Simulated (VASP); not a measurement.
# KBr (Fm-3m) in VASP: settings compared, part 2 of 2

VASP 6.6.1. Earlier steps stand in the parts before.

## 4. Single point, r2SCAN

The input, POSCAR:

```
KBr
1.0
    0.0000000000      3.3024865979      3.3024865979
    3.3024865979      0.0000000000      3.3024865979
    3.3024865979      3.3024865979      0.0000000000
K Br
1 1
Direct
    0.0000000000      0.0000000000      0.0000000000
    0.5000000000      0.5000000000      0.5000000000
```

The input, INCAR.step1:

```
SYSTEM = KBr
ALGO = Normal
EDIFF = 1E-4
ENCUT = 520
GGA = PE
ISMEAR = 0
LASPH = .True.
LCHARG = .False.
LREAL = .False.
LWAVE = .True.
NBANDS = 15
NELM = 100
PREC = Accurate
SIGMA = 0.01
```

The input, INCAR.step2:

```
SYSTEM = KBr
ALGO = Normal
EDIFF = 1E-6
ENCUT = 520
ISIF = 2
ISMEAR = 0
ISTART = 1
LASPH = .True.
LCHARG = .False.
LMIXTAU = .True.
LREAL = .False.
LWAVE = .False.
METAGGA = R2SCAN
NBANDS = 15
NELM = 100
PREC = Accurate
SIGMA = 0.01
```

The input, KPOINTS:

```
k-points
0
Gamma
  4 4 4
  0 0 0
```

Potentials or basis: VASP PAW PBE potentials, release 64 (K_sv, Br).

Launch:

```sh
> cat potpaw_PBE.64/K_sv/POTCAR potpaw_PBE.64/Br/POTCAR > POTCAR
> cp INCAR.step1 INCAR
> mpirun -np 1 vasp_std > vasp.out
> cp INCAR.step2 INCAR
> mpirun -np 1 vasp_std > vasp.out
```

OUTCAR:

```text
SYSTEM = KBr
   EDIFF = 1E-6
   ENCUT = 520
   ISIF = 2
   ISMEAR = 0
   ISTART = 1
   LASPH = .True.
   LREAL = .False.
   METAGGA = R2SCAN
   NELM = 100
   PREC = Accurate

 ion  position               nearest neighbor table
   1  0.000  0.000  0.000-
   2  0.500  0.500  0.500-

  LATTYP: Found a face centered cubic cell.
 ALAT       =     6.6049731958

  Lattice vectors:

 A1 = (   0.0000000000,   3.3024865979,   3.3024865979)
 A2 = (   3.3024865979,   0.0000000000,   3.3024865979)
 A3 = (   3.3024865979,   3.3024865979,   0.0000000000)

Analysis of symmetry for initial positions (statically):
=====================================================================
 Subroutine PRICEL returns:
 Original cell was already a primitive cell.

 Routine SETGRP: Setting up the symmetry group for a
 face centered cubic supercell.

 Subroutine GETGRP returns: Found 48 space group operations
 (whereof 48 operations were pure point group operations)
 out of a pool of 48 trial point group operations.

The static configuration has the point symmetry O_h .

Analysis of symmetry for dynamics (positions and initial velocities):
=====================================================================
 Subroutine PRICEL returns:
 Original cell was already a primitive cell.

 Routine SETGRP: Setting up the symmetry group for a
 face centered cubic supercell.

 Subroutine GETGRP returns: Found 48 space group operations
 (whereof 48 operations were pure point group operations)
 out of a pool of 48 trial point group operations.

The dynamic configuration has the point symmetry O_h .

 Subroutine INISYM returns: Found 48 space group operations
 (whereof 48 operations are pure point group operations),
 and found     1 'primitive' translations

----------------------------------------------------------------------------------------

                                     Primitive cell

  volume of cell :      72.0366

  direct lattice vectors                    reciprocal lattice vectors
     0.000000000  3.302486598  3.302486598    -0.151401069  0.151401069  0.151401069
     3.302486598  0.000000000  3.302486598     0.151401069 -0.151401069  0.151401069
     3.302486598  3.302486598  0.000000000     0.151401069  0.151401069 -0.151401069

  length of vectors
     4.670421336  4.670421336  4.670421336     0.262234343  0.262234343  0.262234343

  position of ions in fractional coordinates (direct lattice)
     0.000000000  0.000000000  0.000000000
     0.500000000  0.500000000  0.500000000

  ion indices of the primitive-cell ions
   primitive index   ion index
                 1           1
                 2           2

----------------------------------------------------------------------------------------

 KPOINTS: k-points

Automatic generation of k-mesh.
 Grid dimensions read from file:
 generate k-points for:    4    4    4

 Generating k-lattice:

  Cartesian coordinates                     Fractional coordinates (reciprocal lattice)
    -0.037850267  0.037850267  0.037850267     0.250000000  0.000000000  0.000000000
     0.037850267 -0.037850267  0.037850267     0.000000000  0.250000000  0.000000000
     0.037850267  0.037850267 -0.037850267     0.000000000  0.000000000  0.250000000

  Length of vectors
     0.065558586  0.065558586  0.065558586

  Shift w.r.t. Gamma in fractional coordinates (k-lattice)
     0.000000000  0.000000000  0.000000000

 Subroutine IBZKPT returns following result:
 ===========================================

 Found      8 irreducible k-points:

 Following reciprocal coordinates:
            Coordinates               Weight
  0.000000  0.000000  0.000000      1.000000
  0.250000  0.000000  0.000000      8.000000
  0.500000  0.000000  0.000000      4.000000
  0.250000  0.250000  0.000000      6.000000
  0.500000  0.250000  0.000000     24.000000
 -0.250000  0.250000  0.000000     12.000000
  0.500000  0.500000  0.000000      3.000000
 -0.250000  0.500000  0.250000      6.000000
   k-points           NKPTS =      8   k-points in BZ     NKDIM =      8   number of bands    NBANDS=     15
   number of dos      NEDOS =    301   number of ions     NIONS =      2
   total plane-waves  NPLWV =  46656
   dimension x,y,z NGX =    36 NGY =   36 NGZ =   36
   dimension x,y,z NGXF=    72 NGYF=   72 NGZF=   72
   ions per type =               1   1
   NGX,Y,Z   is equivalent  to a cutoff of  12.81, 12.81, 12.81 a.u.
   NGXF,Y,Z  is equivalent  to a cutoff of  25.63, 25.63, 25.63 a.u.
 SYSTEM =  KBr
   PREC   = accura    normal or accurate (medium, high low for compatibility)
   ISTART =      1    job   : 0-new  1-cont  2-samecut
   ICHARG =      0    charge: 1-file 2-atom 10-const
   ISPIN  =      1    spin polarized calculation?
   LNONCOLLINEAR =      F non collinear calculations
   LSORBIT =      F    spin-orbit coupling
   LASPH  =      T    aspherical Exc in radial PAW
   ENCUT  =  520.0 eV  38.22 Ry    6.18 a.u.   8.68  8.68  8.68*2*pi/ulx,y,z
   NELM   =    100;   NELMIN=  2; NELMDL=  0     # of ELM steps
   EDIFF  = 0.1E-05   stopping-criterion for ELM
   LREAL  =      F    real-space projection
   EDIFFG = 0.1E-04   stopping-criterion for IOM
   NSW    =      0    number of steps for IOM
   IBRION =     -1    ionic relax: 0-MD 1-quasi-New 2-CG
   NFREE  =      0    steps in history (QN), initial steepest desc. (CG)
   ISIF   =      2    stress and relaxation
   ISYM   =      2    0-nonsym 1-usesym 2-fastsym
   POTIM  = 0.5000    time-step for ionic-motion
   TEBEG  =    0.0;   TEEND  =   0.0 temperature during run
   PSTRESS=    0.0 pullay stress
   NELECT =      16.0000    total number of electrons
   NUPDOWN=      -1.0000    fix difference up-down
   EMIN   =  10.00;   EMAX   =-10.00  energy-range for DOS
   EFERMI =   0.00;   METHOD = LEGACY
   ISMEAR =     0;   SIGMA  =   0.01  broadening in eV -4-tet -1-fermi 0-gaus
   EFERMI_NEDOS =   21; number of points for ismear=-14 and -15
   IALGO  =     38    algorithm
   IMIX   =      4    mixing-type and parameters
     AMIX     =   0.40;   BMIX     =  1.00
     AMIX_MAG =   1.60;   BMIX_MAG =  1.00
  volume/ion in A,a.u.               =      36.02       243.06
  Fermi-wavevector in a.u.,A,eV,Ry     =   0.991434  1.873538 13.373727  0.982941
  Thomas-Fermi vector in A             =   2.123175
   LORBIT       =      0    0 simple, 1 ext, 2 COOP (PROOUT), +10 PAW based schemes
   METAGGA = R2SCAN    functional components
   LHFCALC =     F    Hartree Fock is set to
   AEXX    =    0.0000 exact exchange contribution
   IVDW    =     0    specifies the selected vdW correction
   LEPSILON=     F    determine dielectric tensor
   LRPA    =     F    only Hartree local field effects (RPA)
 non-spin polarized calculation
 Gauss-broadening in eV      SIGMA  =   0.01
  energy-cutoff  :      520.00
  volume of cell :       72.04
 maximum number of plane-waves:      1964
 NGX is ok and might be reduce to    36

 number of electron      15.9999997 magnetization

 Free energy of the ion-electron system (eV)
  ---------------------------------------------------
  ext. energy  EPLUGINS =         0.00000000
  ---------------------------------------------------
  free energy    TOTEN  =       -23.24835268 eV

  energy without entropy =      -23.24835268  energy(sigma->0) =      -23.24835268

 E-fermi :  -2.0413     XC(G=0):  -7.7389

 val. band max:       -2.1570827334   @ k =   0.0000   0.0000   0.0000
 cond. band min:       2.9156628255   @ k =   0.0000   0.0000   0.0000
 fundamental gap:      5.0727455589
 Fermi energy:        -2.0413063337

 k-point     1 :       0.0000    0.0000    0.0000
  band No.  band energies     occupation
      1     -31.0452      2.00000
      2     -14.8823      2.00000
      3     -13.7510      2.00000
      4     -13.7510      2.00000
      5     -13.7510      2.00000
      6      -2.1571      2.00000
      7      -2.1571      2.00000
      8      -2.1571      2.00000
      9       2.9157      0.00000
     10       6.0783      0.00000
     11       6.0783      0.00000
     12       6.0783      0.00000
     13       7.0576      0.00000
     14       7.0576      0.00000
[... 113 lines left out ...]
      2     -14.8736      2.00000
      3     -13.8118      2.00000
      4     -13.8118      2.00000
      5     -13.6566      2.00000
      6      -2.7478      2.00000
      7      -2.7478      2.00000
      8      -2.6826      2.00000
      9       5.7754      0.00000
     10       5.7754      0.00000
     11       6.9628      0.00000
     12       7.6775      0.00000
     13       9.3958      0.00000
     14       9.4296      0.00000
     15       9.7766      0.00000

------------------------ aborting loop because EDIFF is reached ----------------------------------------

  FORCE on cell =-STRESS in cart. coord.  units (eV):
  Direction    XX          YY          ZZ          XY          YZ          ZX
  --------------------------------------------------------------------------------------
  -------------------------------------------------------------------------------------
  Total        0.0132327      0.0132327      0.0132327     -0.0000000     -0.0000000      0.0000000
  in kB        0.2943111      0.2943111      0.2943111     -0.0000000     -0.0000000      0.0000000
  external PRESSURE =       0.2943111 kB  Pullay stress =       0.0000000 kB

 VOLUME and BASIS-vectors are now :
 -----------------------------------------------------------------------------
  energy-cutoff  :      520.00
  volume of cell :       72.04
      direct lattice vectors                 reciprocal lattice vectors
     0.000000000  3.302486598  3.302486598    -0.151401069  0.151401069  0.151401069
     3.302486598  0.000000000  3.302486598     0.151401069 -0.151401069  0.151401069
     3.302486598  3.302486598  0.000000000     0.151401069  0.151401069 -0.151401069

 POSITION                                       TOTAL-FORCE (eV/Angst)
 -----------------------------------------------------------------------------------
      0.00000      0.00000      0.00000         0.000000      0.000000      0.000000
      3.30249      3.30249      3.30249        -0.000000     -0.000000     -0.000000
 -----------------------------------------------------------------------------------
    total drift:                                0.000000      0.000000      0.000000

  FREE ENERGIE OF THE ION-ELECTRON SYSTEM (eV)
  ---------------------------------------------------
  free  energy   TOTEN  =       -23.2483526769 eV

  energy  without entropy=      -23.2483526769  energy(sigma->0) =      -23.24835268
```

It took 44 s on 1 thread of Intel Xeon Platinum 8488C (Sapphire Rapids), shared host; peak memory 0.22 GiB.

Results:

* Free energy: -23.2484 eV
* Pressure: 0.0 GPa
* Band gap on the k mesh: 5.07 eV

Caveat: the PAW data sets were made with another functional, which shifts forces and pressure a little.

## 5. Single point, PBE

The input, INCAR:

```
PREC = Accurate
ENCUT = 520
EDIFF = 1E-6
ISMEAR = 0
SIGMA = 0.01
LREAL = False
LASPH = True
NELM = 60
ALGO = Normal
ISIF = 2
LWAVE = False
LCHARG = True
GGA = PE
LELF = True
LVHAR = True
NBANDS = 15
```

The input, KPOINTS:

```
Automatic mesh
0
Gamma
  8 8 8
```

POSCAR is that of step 4.

Launch:

```sh
> cat potpaw_PBE.64/K_sv/POTCAR potpaw_PBE.64/Br/POTCAR > POTCAR
> mpirun -np 1 vasp_std > vasp.out
```

Wall time 32 s (1 thread of Intel Xeon Platinum 8488C (Sapphire Rapids), shared host); peak memory 0.21 GiB.

It converged, with:

* Free energy: -6.2158 eV
* Pressure: 0.7 GPa
* Band gap on the k mesh: 4.43 eV

Levels at points of the mesh, in eV from the valence-band top:
| k point | band 6 | band 7 | band 8 | band 9 | band 10 | band 11 |
| --- | --- | --- | --- | --- | --- | --- |
| (0.00, 0.00, 0.00) | 0.00 | 0.00 | 0.00 | 4.43 | 7.60 | 7.60 |
| (0.50, 0.00, 0.00) | -1.17 | -0.33 | -0.33 | 6.59 | 8.23 | 9.76 |
| (0.50, 0.50, 0.00) | -0.81 | -0.28 | -0.28 | 5.87 | 7.19 | 9.36 |

A k mesh can miss the band edges.

## 6. Summary

```tsv
level	k mesh	gap on the mesh (eV)	pressure (GPa)
PBE	4 × 4 × 4	4.43	0.7
r2SCAN	4 × 4 × 4	5.07	0.0
PBE	8 × 8 × 8	4.43	0.7
```

Alike in all rows: task single point; potentials or basis VASP PAW PBE potentials, release 64 (K_sv, Br); no spin polarisation; cell as given; cutoff (eV) 520; smearing gaussian 0.01 eV.

On the cell as given the gap runs from 4.43 eV (PBE) to 5.07 eV (r2SCAN); the meshes differ, which moves gaps too. The pressure there spans 0.0 GPa (r2SCAN) to 0.7 GPa (PBE); a positive pressure means that this level wants a larger cell, a negative one a smaller.

Caveats: the PAW data sets were made with another functional, which shifts forces and pressure a little (at least some runs).

Total energies depend on the potentials used, so only differences within one code and one set of settings carry meaning.
